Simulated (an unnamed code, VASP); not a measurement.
# Mo6Cl in VASP and in the unnamed code

```
Mo Cl
1.0
     4.40014    0.00000    0.00000
    -2.20007    3.81063    0.00000
     0.00000    0.00000   21.20058
Mo Cl
6 1
Direct
  0.66667 0.33333 0.18867
  0.33333 0.66667 0.23104
  0.00000 0.00000 0.27341
  0.66667 0.33333 0.31244
  0.33333 0.66667 0.35026
  0.00000 0.00000 0.38681
  0.50000 0.00000 0.47454
```

Alike in both runs: task single point; functional LDA; k mesh 6 × 6 × 1; occupations gaussian, width 0.1 eV; collinear spin.

|  | VASP | unnamed code |
| --- | --- | --- |
| version | VASP 6.6.1 | unnamed code |
| potentials or method | VASP PAW LDA potentials, release 64 (Mo_sv, Cl) | scalar-relativistic, plane waves, PAW |
| plane-wave cutoff (eV) | 400 | 420 |
| valence electrons in the cell | 91 | 91 |

|  | VASP | unnamed code | unnamed code less VASP |
| --- | --- | --- | --- |
| gap on the k mesh at the Fermi level (eV) | none | none | - |
| rms of the force components (eV/Å) | 0.855 | 0.835 | -0.0197 |
| net moment per atom (μB) | 0.00 | 0.00 | 0.000 |

The unnamed code warns that its potentials were made for another functional, while VASP's fit it. LDA's correlation is that of Perdew and Zunger in VASP and of Perdew and Wang (1992) in the unnamed code. Atom by atom the forces differ by 0.044 eV/Å (rms over components). A gap of «none» marks a metal or a gap that the smearing closes. The unnamed code's warnings: seeded moment not kept.

How long it took:

- unnamed code: 31 s of wall time on 2 threads of an Intel Xeon Platinum 8488C (Sapphire Rapids), started by `dft run input.yaml --threads 2 --pin off --max-ram 6144MiB --backend cpu --events-out ev --progress --plain --runs-dir out`.

Each run was timed once on a host shared with other jobs, which can slow it. A time includes anything else that the run computed. The unnamed code was a development build.
